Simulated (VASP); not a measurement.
# Ta (Im-3m) in VASP: notebook

Ta is run at these levels: PBE; tasks: single point.

All numbers are computed with VASP 6.6.1; they aren't measurements. Logs are shortened: lines on timing, memory, paths and dates and some standing lists are left out, and cuts for length are marked.

## 1. The cell of the first run

Symmetry: Im-3m, No. 229, cubic system. The conventional cell has a = 3.303 Å, b = 3.303 Å, c = 3.303 Å, α = 90.00°, β = 90.00°, γ = 90.00°. Ta (site symmetry m-3m) has 14 Ta at 2.86 to 3.30 Å within 3.8 Å.

## 2. Single point, PBE

INCAR reads:

```
ALGO = Normal
EDIFF = 1E-6
ENCUT = 500
GGA = PE
GGA_COMPAT = False
ISIF = 2
ISMEAR = 0
LASPH = True
LCHARG = False
LREAL = False
LWAVE = False
NBANDS = 12
NELM = 120
PREC = Accurate
SIGMA = 0.25
```

KPOINTS reads:

```
k-points
0
Gamma
  13 13 13
```

POSCAR reads:

```
Ta
1.0
   -1.6512800000      1.6512800000      1.6512800000
    1.6512800000     -1.6512800000      1.6512800000
    1.6512800000      1.6512800000     -1.6512800000
Ta
1
Direct
    0.0000000000      0.0000000000      0.0000000000
```

Potentials or basis: VASP PAW PBE potentials, release 64 (Ta_pv).

Started as:

```sh
$ cat potpaw_PBE.64/Ta_pv/POTCAR > POTCAR
$ mpirun -np 1 vasp_std > vasp.out
```

OUTCAR:

```text
EDIFF = 1E-6
   ENCUT = 500
   GGA = PE
   ISIF = 2
   ISMEAR = 0
   LASPH = True
   LREAL = False
   NELM = 120
   PREC = Accurate

 ion  position               nearest neighbor table
   1  0.000  0.000  0.000-

  LATTYP: Found a body centered cubic cell.
 ALAT       =     3.3025600000

  Lattice vectors:

 A1 = (  -1.6512800000,   1.6512800000,   1.6512800000)
 A2 = (   1.6512800000,  -1.6512800000,   1.6512800000)
 A3 = (   1.6512800000,   1.6512800000,  -1.6512800000)

Analysis of symmetry for initial positions (statically):
=====================================================================
 Subroutine PRICEL returns:
 Original cell was already a primitive cell.

 Routine SETGRP: Setting up the symmetry group for a
 body centered cubic supercell.

 Subroutine GETGRP returns: Found 48 space group operations
 (whereof 48 operations were pure point group operations)
 out of a pool of 48 trial point group operations.

The static configuration has the point symmetry O_h .

Analysis of symmetry for dynamics (positions and initial velocities):
=====================================================================
 Subroutine PRICEL returns:
 Original cell was already a primitive cell.

 Routine SETGRP: Setting up the symmetry group for a
 body centered cubic supercell.

 Subroutine GETGRP returns: Found 48 space group operations
 (whereof 48 operations were pure point group operations)
 out of a pool of 48 trial point group operations.

The dynamic configuration has the point symmetry O_h .

 Subroutine INISYM returns: Found 48 space group operations
 (whereof 48 operations are pure point group operations),
 and found     1 'primitive' translations

----------------------------------------------------------------------------------------

                                     Primitive cell

  volume of cell :      18.0104

  direct lattice vectors                    reciprocal lattice vectors
    -1.651280000  1.651280000  1.651280000     0.000000000  0.302795407  0.302795407
     1.651280000 -1.651280000  1.651280000     0.302795407  0.000000000  0.302795407
     1.651280000  1.651280000 -1.651280000     0.302795407  0.302795407  0.000000000

  length of vectors
     2.860100858  2.860100858  2.860100858     0.428217371  0.428217371  0.428217371

  position of ions in fractional coordinates (direct lattice)
     0.000000000  0.000000000  0.000000000

  ion indices of the primitive-cell ions
   primitive index   ion index
                 1           1

----------------------------------------------------------------------------------------

 KPOINTS: k-points

Automatic generation of k-mesh.
 Grid dimensions read from file:
 generate k-points for:   13   13   13

 Generating k-lattice:

  Cartesian coordinates                     Fractional coordinates (reciprocal lattice)
     0.000000000  0.023291954  0.023291954     0.076923077  0.000000000  0.000000000
     0.023291954  0.000000000  0.023291954     0.000000000  0.076923077  0.000000000
     0.023291954  0.023291954  0.000000000     0.000000000  0.000000000  0.076923077

  Length of vectors
     0.032939798  0.032939798  0.032939798

  Shift w.r.t. Gamma in fractional coordinates (k-lattice)
     0.000000000  0.000000000  0.000000000

 Subroutine IBZKPT returns following result:
 ===========================================

 Found     84 irreducible k-points:

 Following reciprocal coordinates:
            Coordinates               Weight
  0.000000  0.000000  0.000000      1.000000
  0.076923  0.000000  0.000000     12.000000
  0.153846  0.000000  0.000000     12.000000
  0.230769  0.000000  0.000000     12.000000
  0.307692  0.000000  0.000000     12.000000
  0.384615  0.000000  0.000000     12.000000
[... 16 lines left out ...]
  0.153846  0.076923  0.076923     24.000000
  0.230769  0.076923  0.076923     24.000000
 [... further k-points ...]
   k-points           NKPTS =     84   k-points in BZ     NKDIM =     84   number of bands    NBANDS=     12
   number of dos      NEDOS =    301   number of ions     NIONS =      1
   total plane-waves  NPLWV =  13824
   dimension x,y,z NGX =    24 NGY =   24 NGZ =   24
   dimension x,y,z NGXF=    48 NGYF=   48 NGZF=   48
   ions per type =               1
   NGX,Y,Z   is equivalent  to a cutoff of  13.95, 13.95, 13.95 a.u.
   NGXF,Y,Z  is equivalent  to a cutoff of  27.90, 27.90, 27.90 a.u.
 SYSTEM =  unknown system
   PREC   = accura    normal or accurate (medium, high low for compatibility)
   ISTART =      0    job   : 0-new  1-cont  2-samecut
   ICHARG =      2    charge: 1-file 2-atom 10-const
   ISPIN  =      1    spin polarized calculation?
   LNONCOLLINEAR =      F non collinear calculations
   LSORBIT =      F    spin-orbit coupling
   LASPH  =      T    aspherical Exc in radial PAW
   ENCUT  =  500.0 eV  36.75 Ry    6.06 a.u.   5.21  5.21  5.21*2*pi/ulx,y,z
   NELM   =    120;   NELMIN=  2; NELMDL= -5     # of ELM steps
   EDIFF  = 0.1E-05   stopping-criterion for ELM
   LREAL  =      F    real-space projection
[... 7 lines left out ...]
   TEBEG  =    0.0;   TEEND  =   0.0 temperature during run
   PSTRESS=    0.0 pullay stress
   NELECT =      11.0000    total number of electrons
   NUPDOWN=      -1.0000    fix difference up-down
   EMIN   =  10.00;   EMAX   =-10.00  energy-range for DOS
   EFERMI =   0.00;   METHOD = LEGACY
   ISMEAR =     0;   SIGMA  =   0.25  broadening in eV -4-tet -1-fermi 0-gaus
   EFERMI_NEDOS =   21; number of points for ismear=-14 and -15
   IALGO  =     38    algorithm
   IMIX   =      4    mixing-type and parameters
     AMIX     =   0.40;   BMIX     =  1.00
     AMIX_MAG =   1.60;   BMIX_MAG =  1.00
  volume/ion in A,a.u.               =      18.01       121.54
  Fermi-wavevector in a.u.,A,eV,Ry     =   1.388988  2.624806 26.249534  1.929286
  Thomas-Fermi vector in A             =   2.513061
   LORBIT       =      0    0 simple, 1 ext, 2 COOP (PROOUT), +10 PAW based schemes
   GGA     = PE    functional components
   LHFCALC =     F    Hartree Fock is set to
   AEXX    =    0.0000 exact exchange contribution
   IVDW    =     0    specifies the selected vdW correction
   LEPSILON=     F    determine dielectric tensor
   LRPA    =     F    only Hartree local field effects (RPA)
 non-spin polarized calculation
 Gauss-broadening in eV      SIGMA  =   0.25
  energy-cutoff  :      500.00
  volume of cell :       18.01
 maximum number of plane-waves:       472
 NGX is ok and might be reduce to    24

 number of electron      11.0000002 magnetization

 Free energy of the ion-electron system (eV)
  ---------------------------------------------------
  ext. energy  EPLUGINS =         0.00000000
  ---------------------------------------------------
  free energy    TOTEN  =       -11.83098580 eV

  energy without entropy =      -11.78855299  energy(sigma->0) =      -11.80976939

 E-fermi :   5.4856     XC(G=0): -12.6188

 val. band max:        5.4831730423   @ k =   0.2308   0.0000   0.0000
 cond. band min:       5.4981798964   @ k =  -0.2308   0.2308   0.0769
 fundamental gap:      0.0150068541
 Fermi energy:         5.4856313252

 k-point     1 :       0.0000    0.0000    0.0000
  band No.  band energies     occupation
      1     -27.5852      2.00000
      2     -27.5852      2.00000
      3     -27.5852      2.00000
      4      -2.4298      2.00000
      5       6.2213      0.00003
      6       6.2213      0.00003
      7       6.2213      0.00003
      8       9.4949      0.00000
      9       9.4949      0.00000
     10      20.1833      0.00000
     11      20.4980      0.00000
     12      20.4980      0.00000

 k-point     2 :       0.0769    0.0000    0.0000
  band No.  band energies     occupation
      1     -27.6583      2.00000
      2     -27.6077      2.00000
      3     -27.5856      2.00000
      4      -2.1664      2.00000
      5       6.0510      0.00138
      6       6.1677      0.00011
      7       6.4802      0.00000
      8       9.2299      0.00000
      9       9.4960      0.00000
     10      20.1832      0.00000
     11      20.7311      0.00000
     12      20.9598      0.00000

 k-point     3 :       0.1538    0.0000    0.0000
  band No.  band energies     occupation
      1     -27.8567      2.00000
      2     -27.6695      2.00000
      3     -27.5867      2.00000
      4      -1.4299      2.00000
      5       5.6147      0.46533
      6       5.9144      0.01528
      7       7.2414      0.00000
      8       8.8471      0.00000
      9       9.5255      0.00000
     10      20.1826      0.00000
     11      21.1773      0.00000
     12      22.2631      0.00000
[... 286 lines left out ...]
 k-point    23 :       0.1538    0.0769    0.0769
  band No.  band energies     occupation
      1     -28.2153      2.00000
      2     -27.7280      2.00000
      3     -27.6431      2.00000
      4       0.0397      2.00000
      5       4.8496      1.99968
      6       4.9593      1.99709
      7       9.1099      0.00000
      8       9.4240      0.00000
      9       9.5901      0.00000
     10      20.1797      0.00000
     11      21.5870      0.00000
     12      22.4916      0.00000

 k-point    24 :       0.2308    0.0769    0.0769
  band No.  band energies     occupation
      1     -28.4280      2.00000
      2     -27.8431      2.00000
      3     -27.6501      2.00000
      4       1.0468      2.00000
      5       4.3891      2.00000
      6       4.8141      1.99985
      7       9.3016      0.00000
      8       9.9209      0.00000
      9      11.0560      0.00000
     10      20.1241      0.00000
     11      20.2119      0.00000
     12      20.4463      0.00000

 [... further k-points ...]
[... 5 lines left out ...]
  --------------------------------------------------------------------------------------
  -------------------------------------------------------------------------------------
  Total        0.3987035      0.3987035      0.3987035      0.0000000     -0.0000000      0.0000000
  in kB       35.4681426     35.4681426     35.4681426      0.0000000     -0.0000000      0.0000000
  external PRESSURE =      35.4681426 kB  Pullay stress =       0.0000000 kB

 VOLUME and BASIS-vectors are now :
 -----------------------------------------------------------------------------
  energy-cutoff  :      500.00
  volume of cell :       18.01
      direct lattice vectors                 reciprocal lattice vectors
    -1.651280000  1.651280000  1.651280000     0.000000000  0.302795407  0.302795407
     1.651280000 -1.651280000  1.651280000     0.302795407  0.000000000  0.302795407
     1.651280000  1.651280000 -1.651280000     0.302795407  0.302795407  0.000000000

 POSITION                                       TOTAL-FORCE (eV/Angst)
 -----------------------------------------------------------------------------------
      0.00000      0.00000      0.00000         0.000000      0.000000      0.000000
 -----------------------------------------------------------------------------------
    total drift:                                0.000000      0.000000     -0.000000

  FREE ENERGIE OF THE ION-ELECTRON SYSTEM (eV)
  ---------------------------------------------------
  free  energy   TOTEN  =       -11.8309858009 eV

  energy  without entropy=      -11.7885529875  energy(sigma->0) =      -11.80976939
```

It took 10 s on 1 thread of Intel Xeon 8259CL, shared host; peak memory 0.15 GiB.

Results:

| Quantity | Value |
| --- | --- |
| Free energy | -11.8310 eV |
| Pressure | 3.5 GPa |
| Band gap on the k mesh | zero (an odd number of electrons rules out a gap without spin polarisation) |

Levels at points of the mesh, in eV from the Fermi level:
```tsv
k point	band 2	band 3	band 4	band 5	band 6	band 7	band 8	band 9
(0.00, 0.00, 0.00)	-33.07	-33.07	-7.92	0.74	0.74	0.74	4.01	4.01
```

Caveat: the cell stands under pressure; so wide a smearing shifts energies and pressures; spin-orbit coupling is left out, which moves the levels of the heavy elements.

## 3. Single point, PBE

INCAR reads:

```
ALGO = Normal
EDIFF = 1E-6
ENCUT = 500
GGA = PE
GGA_COMPAT = F
ISIF = 2
ISMEAR = 0
LASPH = T
LCHARG = F
LREAL = F
LWAVE = F
NBANDS = 12
NELM = 120
PREC = Accurate
SIGMA = 0.15
```

KPOINTS is that of step 2.

POSCAR is that of step 2.

Potentials or basis: VASP PAW PBE potentials, release 64 (Ta_pv).

Started as:

```sh
$ cat potpaw_PBE.64/Ta_pv/POTCAR > POTCAR
$ mpirun -np 1 vasp_std > vasp.out
```

Run time: 8.8 s. Hardware: 1 thread of Intel Xeon 8259CL, shared host; peak memory 0.15 GiB.

It converged, with:

```yaml
Free_energy: -11.8169 eV
Pressure: 3.6 GPa
Band_gap_on_the_k_mesh: zero (an odd number of electrons rules out a gap without spin polarisation)
```

Levels at points of the mesh, in eV from the Fermi level:
```csv
k point,band 3,band 4,band 5,band 6,band 7,band 8
"(0.00, 0.00, 0.00)",-33.05,-7.89,0.76,0.76,0.76,4.03
```

Caveat: the cell stands under pressure; spin-orbit coupling is left out, which moves the levels of the heavy elements.

## 4. Single point, PBE

INCAR reads:

```
SYSTEM = Ta
PREC = Accurate ; ENCUT = 500
EDIFF = 1E-6 ; ISMEAR = 0
SIGMA = 0.1 ; LREAL = .FALSE.
LASPH = .TRUE. ; NELM = 120
ALGO = Normal ; ISIF = 2
LWAVE = .FALSE. ; LCHARG = .FALSE.
GGA = PE ; NBANDS = 12
GGA_COMPAT = .FALSE.
```

KPOINTS reads:

```
Automatic mesh
0
G
  13 13 13
  0 0 0
```

POSCAR is that of step 3.

Potentials or basis: VASP PAW PBE potentials, release 64 (Ta_pv).

Started as:

```sh
$ cat potpaw_PBE.64/Ta_pv/POTCAR > POTCAR
$ mpirun -np 1 vasp_std > vasp.out
```

OUTCAR:

```text
SYSTEM = Ta
   PREC = Accurate
   ENCUT = 500
   EDIFF = 1E-6
   ISMEAR = 0
   LREAL = .FALSE.
   LASPH = .TRUE.
   NELM = 120
   ISIF = 2
   GGA = PE

 ion  position               nearest neighbor table
   1  0.000  0.000  0.000-

  LATTYP: Found a body centered cubic cell.
 ALAT       =     3.3025600000

  Lattice vectors:

 A1 = (  -1.6512800000,   1.6512800000,   1.6512800000)
 A2 = (   1.6512800000,  -1.6512800000,   1.6512800000)
 A3 = (   1.6512800000,   1.6512800000,  -1.6512800000)

[... 530 lines left out ...]
      4       1.0464      2.00000
      5       4.3867      2.00000
      6       4.8124      2.00000
      7       9.2984      0.00000
      8       9.9177      0.00000
      9      11.0524      0.00000
     10      20.1163      0.00000
     11      20.2118      0.00000
     12      20.4427      0.00000

 [... further k-points ...]
[... 5 lines left out ...]
  --------------------------------------------------------------------------------------
  -------------------------------------------------------------------------------------
  Total        0.4244384      0.4244384      0.4244384     -0.0000000     -0.0000000     -0.0000000
  in kB       37.7574870     37.7574870     37.7574870     -0.0000000     -0.0000000     -0.0000000
  external PRESSURE =      37.7574870 kB  Pullay stress =       0.0000000 kB

 VOLUME and BASIS-vectors are now :
 -----------------------------------------------------------------------------
  energy-cutoff  :      500.00
  volume of cell :       18.01
      direct lattice vectors                 reciprocal lattice vectors
    -1.651280000  1.651280000  1.651280000     0.000000000  0.302795407  0.302795407
     1.651280000 -1.651280000  1.651280000     0.302795407  0.000000000  0.302795407
     1.651280000  1.651280000 -1.651280000     0.302795407  0.302795407  0.000000000

 POSITION                                       TOTAL-FORCE (eV/Angst)
 -----------------------------------------------------------------------------------
      0.00000      0.00000      0.00000         0.000000     -0.000000      0.000000
 -----------------------------------------------------------------------------------
    total drift:                                0.000000      0.000000     -0.000000

  FREE ENERGIE OF THE ION-ELECTRON SYSTEM (eV)
  ---------------------------------------------------
  free  energy   TOTEN  =       -11.8120763965 eV

  energy  without entropy=      -11.8042721281  energy(sigma->0) =      -11.80817426
```

OSZICAR:

```text
N       E                     dE             d eps       ncg     rms          rms(c)
DAV:   1     0.592379625488E+02    0.59238E+02   -0.60206E+03  2016   0.853E+02
DAV:   2    -0.113000004390E+02   -0.70538E+02   -0.68903E+02  2236   0.239E+02
DAV:   3    -0.122721784995E+02   -0.97218E+00   -0.96551E+00  2380   0.269E+01
DAV:   4    -0.122746416521E+02   -0.24632E-02   -0.24629E-02  2280   0.151E+00
DAV:   5    -0.122746502269E+02   -0.85748E-05   -0.85753E-05  2376   0.840E-02    0.135E+01
DAV:   6    -0.119214283161E+02    0.35322E+00   -0.28364E-01  2340   0.576E+00    0.658E+00
DAV:   7    -0.118128371681E+02    0.10859E+00   -0.25806E-01  2372   0.512E+00    0.377E-01
DAV:   8    -0.118120815392E+02    0.75563E-03   -0.84114E-03  2160   0.707E-01    0.116E-01
DAV:   9    -0.118120839742E+02   -0.24350E-05   -0.71802E-05  2372   0.939E-02    0.269E-02
DAV:  10    -0.118120762941E+02    0.76801E-05   -0.31085E-06  2208   0.194E-02    0.252E-03
DAV:  11    -0.118120763965E+02   -0.10236E-06   -0.16828E-07  1276   0.465E-03
   1 F= -.11812076E+02 E0= -.11808174E+02  d E =-.780427E-02
```

Wall time 9.6 s (1 thread of Intel Xeon 8259CL, shared host); peak memory 0.15 GiB.

Results:

```yaml
Free_energy: -11.8121 eV
Pressure: 3.8 GPa
Band_gap_on_the_k_mesh: zero (an odd number of electrons rules out a gap without spin polarisation)
```

Caveat: the cell stands under pressure; spin-orbit coupling is left out, which moves the levels of the heavy elements.

## 5. Single point, PBE

INCAR reads:

```
PREC = Accurate ; ENCUT = 500
EDIFF = 1E-6 ; ISMEAR = 0
SIGMA = 0.05 ; LREAL = False
LASPH = True ; NELM = 120
ALGO = Normal ; ISIF = 2
LWAVE = False ; LCHARG = False
GGA = PE ; NBANDS = 12
GGA_COMPAT = False
```

KPOINTS reads:

```
Automatic mesh
0
Gamma
  13 13 13
```

POSCAR is that of step 4.

Started as:

```sh
$ cat potpaw_PBE.64/Ta_pv/POTCAR > POTCAR
$ mpirun -np 1 vasp_std > vasp.out
```

It took 9.3 s on 1 thread of Intel Xeon 8259CL, shared host; peak memory 0.15 GiB.

Results (log left out):

* Free energy: -11.8092 eV
* Pressure: 4.0 GPa
* Band gap on the k mesh: zero (an odd number of electrons rules out a gap without spin polarisation)

Levels at points of the mesh, in eV from the Fermi level:
```csv
k point,band 2,band 3,band 4,band 5,band 6,band 7,band 8,band 9
"(0.00, 0.00, 0.00)",-33.04,-33.04,-7.88,0.77,0.77,0.77,4.04,4.04
```

Caveat: the cell stands under pressure; spin-orbit coupling is left out, which moves the levels of the heavy elements.

(Continued in part 2 of 2.)

The gap in the log of VASP goes by the Fermi energy; the results here count the filled bands.